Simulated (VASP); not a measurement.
# MgCr2Ag2O8 (Amm2) in VASP: a series of runs, part 2 of 2

VASP 6.6.1.

**3. Electric field gradients, PBE**

INCAR reads:

```
SYSTEM = MgCr2Ag2O8
PREC     = Accurate       ! precision mode
ENCUT    = 520            ! plane-wave cutoff, eV
EDIFF    = 1E-8           ! SCF threshold, eV
ISMEAR   = -1             ! smearing method
SIGMA    = 0.02           ! smearing width, eV
LREAL    = .False.        ! projectors in reciprocal space
LASPH    = .True.         ! aspherical terms in the spheres
NELM     = 100            ! most SCF steps
ALGO     = Normal         ! electronic algorithm
ISIF     = 2              ! what is computed and relaxed
LWAVE    = .False.        ! write WAVECAR
LCHARG   = .False.        ! write CHGCAR
GGA      = PE             ! functional
LEFG     = .True.       
NBANDS   = 60             ! bands
```

KPOINTS reads:

```
regular mesh
0
Gamma
  4 5 5
  0 0 0
```

POSCAR reads:

```
MgCr2Ag2O8
1.0
    6.5201670000      0.0000000000      0.0000000000
    0.0000000000      3.1842770000      4.5529710000
    0.0000000000     -3.1842770000      4.5529710000
Mg Cr Ag O
1 2 2 8
Direct
    0.0000000000      0.6584220000      0.6584220000
    0.0000000000      0.3601960000      0.3601960000
    0.5000000000      0.6416890000      0.6416890000
    0.7381580000      0.0035940000      0.0035940000
    0.2618420000      0.0035940000      0.0035940000
    0.0000000000      0.2733120000      0.6892160000
    0.5000000000      0.3264010000      0.7451730000
    0.2780400000      0.7445950000      0.7445950000
    0.7969260000      0.2546070000      0.2546070000
    0.7219600000      0.7445950000      0.7445950000
    0.2030740000      0.2546070000      0.2546070000
    0.5000000000      0.7451730000      0.3264010000
    0.0000000000      0.6892160000      0.2733120000
```

Potentials or basis: VASP PAW PBE potentials, release 64 (Mg, Cr_pv, Ag, O).

Launch:

```console
> cat potpaw_PBE.64/Mg/POTCAR potpaw_PBE.64/Cr_pv/POTCAR potpaw_PBE.64/Ag/POTCAR potpaw_PBE.64/O/POTCAR > POTCAR
> mpirun -np 1 vasp_std > vasp.out
```

OUTCAR:

```text
SYSTEM = MgCr2Ag2O8
   PREC = Accurate
   ENCUT = 520
   EDIFF = 1E-8
   ISMEAR = -1
   LREAL = .False.
   LASPH = .True.
   NELM = 100
   ISIF = 2
   GGA = PE

 ion  position               nearest neighbor table
   1  0.000  0.658  0.658-   8 1.98  10 1.98   6 2.09  13 2.09   2 2.72   3 3.26   3 3.26   5 3.58
                             4 3.58
   2  0.000  0.360  0.360-   9 1.64  11 1.64   6 1.72  13 1.72   1 2.72
   3  0.500  0.642  0.642-   7 1.65  12 1.65  10 1.72   8 1.72   1 3.26   1 3.26
   4  0.738  0.004  0.004-   9 2.32  10 2.36   7 2.43  12 2.43   6 2.53  13 2.53   5 3.11   5 3.41
                             1 3.58
   5  0.262  0.004  0.004-  11 2.32   8 2.36   7 2.43  12 2.43   6 2.53  13 2.53   4 3.11   4 3.41
                             1 3.58
   6  0.000  0.273  0.689-   2 1.72   1 2.09   4 2.53   5 2.53
   7  0.500  0.326  0.745-   3 1.65   4 2.43   5 2.43
   8  0.278  0.745  0.745-   3 1.72   1 1.98   5 2.36
   9  0.797  0.255  0.255-   2 1.64   4 2.32
  10  0.722  0.745  0.745-   3 1.72   1 1.98   4 2.36
  11  0.203  0.255  0.255-   2 1.64   5 2.32
  12  0.500  0.745  0.326-   3 1.65   4 2.43   5 2.43
  13  0.000  0.689  0.273-   2 1.72   1 2.09   4 2.53   5 2.53

  LATTYP: Found a base centered orthorhombic cell.
 ALAT       =     6.3685540000
 B/A-ratio  =     1.4298288120
 C/A-ratio  =     1.0238065030

  Lattice vectors:

 A1 = (   0.0000000000,   3.1842770000,  -4.5529710000)
 A2 = (   0.0000000000,   3.1842770000,   4.5529710000)
[... 1773 lines left out ...]
   9      -0.771     1.609    -0.838    -0.000    26.132     0.000
  10      21.459   -53.419    31.960     0.000    24.196     0.000
  11      -0.771     1.609    -0.838    -0.000   -26.132     0.000
  12       4.131    30.061   -34.192     0.000     0.000   -25.580
  13     -35.287    22.440    12.847    -0.000     0.000    20.150
---------------------------------------------------------------------

 Electric field gradients after diagonalization (V/A^2)
 (convention: |V_zz| > |V_xx| > |V_yy|)
----------------------------------------------------------------------
 ion       V_xx      V_yy      V_zz     asymmetry (V_yy - V_xx)/ V_zz
----------------------------------------------------------------------
   1      17.022     3.497   -20.519       0.659
   2     -25.644   -18.363    44.007       0.165
   3     -17.861    -5.517    23.379       0.528
   4      26.466     5.822   -32.288       0.639
   5      26.466     5.822   -32.288       0.639
   6     -35.287    -3.070    38.357       0.840
   7      39.001     4.131   -43.132       0.808
   8      51.469     1.950   -53.419       0.927
   9      25.328     1.609   -26.937       0.881
  10      51.469     1.950   -53.419       0.927
  11      25.328     1.609   -26.937       0.881
  12      39.001     4.131   -43.132       0.808
  13     -35.287    -3.070    38.357       0.840
----------------------------------------------------------------------

           NMR quadrupolar parameters

 Cq : quadrupolar parameter    Cq=e*Q*V_zz/h
 eta: asymmetry parameters     (V_yy - V_xx)/ V_zz
 Q  : nuclear electric quadrupole moment in mb (millibarn)
----------------------------------------------------------------------
 ion       Cq(MHz)       eta       Q (mb)
----------------------------------------------------------------------
   1      -0.050       0.659       1.000
   2       0.106       0.165       1.000
   3       0.057       0.528       1.000
   4      -0.078       0.639       1.000
   5      -0.078       0.639       1.000
   6       0.093       0.840       1.000
   7      -0.104       0.808       1.000
   8      -0.129       0.927       1.000
   9      -0.065       0.881       1.000
  10      -0.129       0.927       1.000
  11      -0.065       0.881       1.000
  12      -0.104       0.808       1.000
  13       0.093       0.840       1.000
----------------------------------------------------------------------
```

OSZICAR:

```text
N       E                     dE             d eps       ncg     rms          rms(c)
DAV:   1     0.972884738889E+03    0.97288E+03   -0.51363E+04  3456   0.159E+03
DAV:   2     0.298369541449E+01   -0.96990E+03   -0.90196E+03  3472   0.420E+02
[... 17 lines left out ...]
DAV:  20    -0.852045776345E+02   -0.19721E-06   -0.19571E-06  4312   0.703E-03    0.632E-03
DAV:  21    -0.852045773156E+02    0.31898E-06   -0.60254E-07  4704   0.746E-03    0.411E-03
DAV:  22    -0.852045774256E+02   -0.11001E-06   -0.38993E-07  3760   0.507E-03    0.116E-03
DAV:  23    -0.852045774417E+02   -0.16073E-07   -0.36834E-08  3472   0.171E-03    0.808E-04
DAV:  24    -0.852045774583E+02   -0.16669E-07   -0.35899E-08  3248   0.107E-03    0.521E-04
DAV:  25    -0.852045774563E+02    0.19809E-08   -0.60919E-09  1960   0.552E-04
   1 F= -.85204577E+02 E0= -.85204577E+02  d E =-.134714E-13
```

Wall time 4.2 min (1 thread of Intel Xeon 6975P-C (Granite Rapids), shared host); peak memory 0.44 GiB.

Results:

```
Free energy                             : -85.2046 eV
Pressure                                : -1.7 GPa
Largest force                           : 0.347 eV/Å
Band gap on the k mesh                  : 1.23 eV (least direct gap 1.26 eV)
Largest electric field gradient by atom : Mg -20.5; Cr +44.0, +23.4; Ag -32.3; O +38.4, -43.1, -53.4, -26.9 (each value once) V/Å²
```

Forces in eV/Å, atoms in the order of the input:
```
Mg   0.000  0.000 -0.058
Cr   0.000  0.000  0.031
Cr   0.000  0.000 -0.142
Ag  -0.003  0.000  0.013
Ag   0.003  0.000  0.013
O    0.000  0.188 -0.199
O    0.000  0.254  0.236
O    0.197  0.000 -0.100
O    0.281  0.000  0.135
O   -0.197  0.000 -0.100
O   -0.281  0.000  0.135
O    0.000 -0.254  0.236
O    0.000 -0.188 -0.199
```

Stress tensor (GPa, compression positive):
```
-1.79  0.00  0.00
 0.00 -1.45  0.00
 0.00  0.00 -1.94
```

Electric field gradients, principal values (V/Å²):
```tsv
atom	least	middle	greatest (by size)
1 Mg	3.497	17.022	-20.519
2 Cr	-18.363	-25.644	44.007
3 Cr	-5.517	-17.861	23.379
4 Ag	5.822	26.466	-32.288
5 Ag	5.822	26.466	-32.288
6 O	-3.070	-35.287	38.357
7 O	4.131	39.001	-43.132
8 O	1.950	51.469	-53.419
9 O	1.609	25.328	-26.937
10 O	1.950	51.469	-53.419
11 O	1.609	25.328	-26.937
12 O	4.131	39.001	-43.132
13 O	-3.070	-35.287	38.357
```

Caveat: without QUAD_EFG the Cq values of the log hold for a quadrupole moment of 1 mb, not for the nuclei; the run has no spin polarisation. A k mesh can miss the band edges.

**4. Electric field gradients, r2SCAN**

POSCAR is that of step 3.

INCAR.step1 reads:

```
ALGO = Normal ; EDIFF = 1E-4
ENCUT = 520 ; GGA = PE
ISMEAR = -1 ; LASPH = T
LCHARG = F ; LREAL = F
LWAVE = T ; NBANDS = 60
NELM = 100 ; PREC = Accurate
SIGMA = 0.02
```

INCAR.step2 reads:

```
ALGO = Normal ; EDIFF = 1E-8
ENCUT = 520 ; ISIF = 2
ISMEAR = -1 ; ISTART = 1
LASPH = T ; LCHARG = F
LEFG = T ; LMIXTAU = T
LREAL = F ; LWAVE = F
METAGGA = R2SCAN ; NBANDS = 60
NELM = 100 ; PREC = Accurate
SIGMA = 0.02
```

KPOINTS reads:

```
k-points
0
Gamma
  4 5 5
```

Potentials or basis: VASP PAW PBE potentials, release 64 (Mg, Cr_pv, Ag, O).

Launch:

```console
> cat potpaw_PBE.64/Mg/POTCAR potpaw_PBE.64/Cr_pv/POTCAR potpaw_PBE.64/Ag/POTCAR potpaw_PBE.64/O/POTCAR > POTCAR
> cp INCAR.step1 INCAR
> mpirun -np 1 vasp_std > vasp.out
> cp INCAR.step2 INCAR
> mpirun -np 1 vasp_std > vasp.out
```

OUTCAR:

```text
EDIFF = 1E-8
   ENCUT = 520
   ISIF = 2
   ISMEAR = -1
   ISTART = 1
   LASPH = T
   LREAL = F
   METAGGA = R2SCAN
   NELM = 100
   PREC = Accurate

 ion  position               nearest neighbor table
   1  0.000  0.658  0.658-   8 1.98  10 1.98   6 2.09  13 2.09   2 2.72   3 3.26   3 3.26   5 3.58
                             4 3.58
   2  0.000  0.360  0.360-   9 1.64  11 1.64   6 1.72  13 1.72   1 2.72
   3  0.500  0.642  0.642-   7 1.65  12 1.65  10 1.72   8 1.72   1 3.26   1 3.26
   4  0.738  0.004  0.004-   9 2.32  10 2.36   7 2.43  12 2.43   6 2.53  13 2.53   5 3.11   5 3.41
                             1 3.58
   5  0.262  0.004  0.004-  11 2.32   8 2.36   7 2.43  12 2.43   6 2.53  13 2.53   4 3.11   4 3.41
                             1 3.58
   6  0.000  0.273  0.689-   2 1.72   1 2.09   4 2.53   5 2.53
   7  0.500  0.326  0.745-   3 1.65   4 2.43   5 2.43
   8  0.278  0.745  0.745-   3 1.72   1 1.98   5 2.36
   9  0.797  0.255  0.255-   2 1.64   4 2.32
  10  0.722  0.745  0.745-   3 1.72   1 1.98   4 2.36
  11  0.203  0.255  0.255-   2 1.64   5 2.32
  12  0.500  0.745  0.326-   3 1.65   4 2.43   5 2.43
  13  0.000  0.689  0.273-   2 1.72   1 2.09   4 2.53   5 2.53

  LATTYP: Found a base centered orthorhombic cell.
 ALAT       =     6.3685540000
 B/A-ratio  =     1.4298288120
 C/A-ratio  =     1.0238065030

[... 1774 lines left out ...]
   6     -37.392    22.528    14.864     0.000    -0.000   -23.208
   7       2.614    30.368   -32.982    -0.000     0.000    27.931
   8      23.511   -54.058    30.547     0.000   -26.927    -0.000
   9       1.272     1.778    -3.050    -0.000    29.073     0.000
  10      23.511   -54.058    30.547     0.000    26.927    -0.000
  11       1.272     1.778    -3.050    -0.000   -29.073     0.000
  12       2.614    30.368   -32.982     0.000    -0.000   -27.931
  13     -37.392    22.528    14.864    -0.000     0.000    23.208
---------------------------------------------------------------------

 Electric field gradients after diagonalization (V/A^2)
 (convention: |V_zz| > |V_xx| > |V_yy|)
----------------------------------------------------------------------
 ion       V_xx      V_yy      V_zz     asymmetry (V_yy - V_xx)/ V_zz
----------------------------------------------------------------------
   1      16.837     3.447   -20.284       0.660
   2     -25.106   -18.078    43.184       0.163
   3     -14.351    -8.124    22.475       0.277
   4      27.667     4.310   -31.977       0.730
   5      27.667     4.310   -31.977       0.730
   6     -37.392    -4.826    42.218       0.771
   7      40.923     2.614   -43.538       0.880
   8     -54.058    -0.126    54.184       0.995
   9      28.264     1.778   -30.042       0.882
  10     -54.058    -0.126    54.184       0.995
  11      28.264     1.778   -30.042       0.882
  12      40.923     2.614   -43.538       0.880
  13     -37.392    -4.826    42.218       0.771
----------------------------------------------------------------------

           NMR quadrupolar parameters

 Cq : quadrupolar parameter    Cq=e*Q*V_zz/h
 eta: asymmetry parameters     (V_yy - V_xx)/ V_zz
 Q  : nuclear electric quadrupole moment in mb (millibarn)
----------------------------------------------------------------------
 ion       Cq(MHz)       eta       Q (mb)
----------------------------------------------------------------------
   1      -0.049       0.660       1.000
   2       0.104       0.163       1.000
   3       0.054       0.277       1.000
   4      -0.077       0.730       1.000
   5      -0.077       0.730       1.000
   6       0.102       0.771       1.000
   7      -0.105       0.880       1.000
   8       0.131       0.995       1.000
   9      -0.073       0.882       1.000
  10       0.131       0.995       1.000
  11      -0.073       0.882       1.000
  12      -0.105       0.880       1.000
  13       0.102       0.771       1.000
----------------------------------------------------------------------
```

Wall time 11 min (1 thread of Intel Xeon 6975P-C (Granite Rapids), shared host); peak memory 0.48 GiB.

Results:

| Quantity | Value |
| --- | --- |
| Free energy | -145.1878 eV |
| Pressure | -5.4 GPa |
| Largest force | 0.682 eV/Å |
| Band gap on the k mesh | 1.36 eV (least direct gap 1.41 eV) |
| Largest electric field gradient by atom | Mg -20.3; Cr +43.2, +22.5; Ag -32.0; O +42.2, -43.5, +54.2, -30.0 (each value once) V/Å² |

Forces on the atoms (eV/Å):
```
Mg   0.000  0.000 -0.096
Cr   0.000  0.000 -0.002
Cr   0.000  0.000 -0.291
Ag  -0.008  0.000  0.021
Ag   0.008  0.000  0.021
O    0.000  0.487 -0.340
O    0.000  0.492  0.473
O    0.394  0.000 -0.283
O    0.589  0.000  0.324
O   -0.394  0.000 -0.283
O   -0.589  0.000  0.324
O    0.000 -0.492  0.473
O    0.000 -0.487 -0.340
```

Electric field gradients, principal values (V/Å²):
```
atom    least   middle  greatest (by size)
1 Mg    3.447   16.837             -20.284
2 Cr  -18.078  -25.106              43.184
3 Cr   -8.124  -14.351              22.475
4 Ag    4.310   27.667             -31.977
5 Ag    4.310   27.667             -31.977
 6 O   -4.826  -37.392              42.218
 7 O    2.614   40.923             -43.538
 8 O   -0.126  -54.058              54.184
 9 O    1.778   28.264             -30.042
10 O   -0.126  -54.058              54.184
11 O    1.778   28.264             -30.042
12 O    2.614   40.923             -43.538
13 O   -4.826  -37.392              42.218
```

Caveat: the cell stands under tension; without QUAD_EFG the Cq values of the log hold for a quadrupole moment of 1 mb, not for the nuclei; the PAW data sets were made with another functional, which shifts forces and pressure a little; the run has no spin polarisation.
